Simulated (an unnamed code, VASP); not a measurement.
**GaSb3 in VASP and in the unnamed code**

```xyz
4
Lattice="-0.0484 3.6220 3.2236 3.5736 0.0000 3.1752 3.6220 3.6220 -0.0484" Properties=species:S:1:pos:R:3 pbc="T T T"
Ga    0.0000    0.0000    0.0000
Sb    1.7868    1.8110    1.5876
Sb    5.3605    5.4330    4.7628
Sb    3.5736    3.6220    3.1752
```

Change from the starting cell: engineering shear strain xz -0.0267, normal strain along z -0.1100.

Alike in both runs: task single point; functional LDA; k mesh 10 × 10 × 10; occupations gaussian, width 0.15 eV; no spin polarisation.

|  | VASP | unnamed code |
| --- | --- | --- |
| version | VASP 6.6.1 | unnamed code |
| potentials or method | VASP PAW LDA potentials, release 64 (Ga_d, Sb), cutoff 520 eV | scalar-relativistic, plane waves, PAW |
| valence electrons in the cell | 28 | 58 |

|  | VASP | unnamed code | unnamed code less VASP |
| --- | --- | --- | --- |
| gap on the k mesh at the Fermi level (eV) | none | none | - |
| pressure (GPa) | 11.5 | 11.1 | -0.37 |
| traceless stress, the component that is largest in VASP (GPa) | 1.63 | 1.54 | -0.086 |
| rms of the force components (eV/Å) | 0.048 | 0.047 | -0.0014 |

LDA's correlation is that of Perdew and Zunger in VASP and of Perdew and Wang (1992) in the unnamed code. Atom by atom the forces differ by 0.001 eV/Å (rms over components). A gap of «none» marks a metal or a gap that the smearing closes. VASP's potentials hold 28 valence electrons a cell and the unnamed code's 58, so a difference there can come from the potentials and not from the codes.

Neither program's run includes spin-orbit coupling.

How long it took:

|  | VASP | unnamed code |
| --- | --- | --- |
| wall time | not given | 43 s |
| run on | 1 core | 2 threads |
| processor | Intel Xeon 6975P-C | Arm Neoverse N1 |
| launch command | `mpirun -np 1 vasp_std > vasp.out` | `dft run input.yaml --threads 2 --pin off --max-ram 4096MiB --backend cpu --events-out ev --progress --plain --runs-dir out` |

Each time is that of a single run on a shared host, so it is rough. A time includes anything else that the run computed. The unnamed code was a development build.
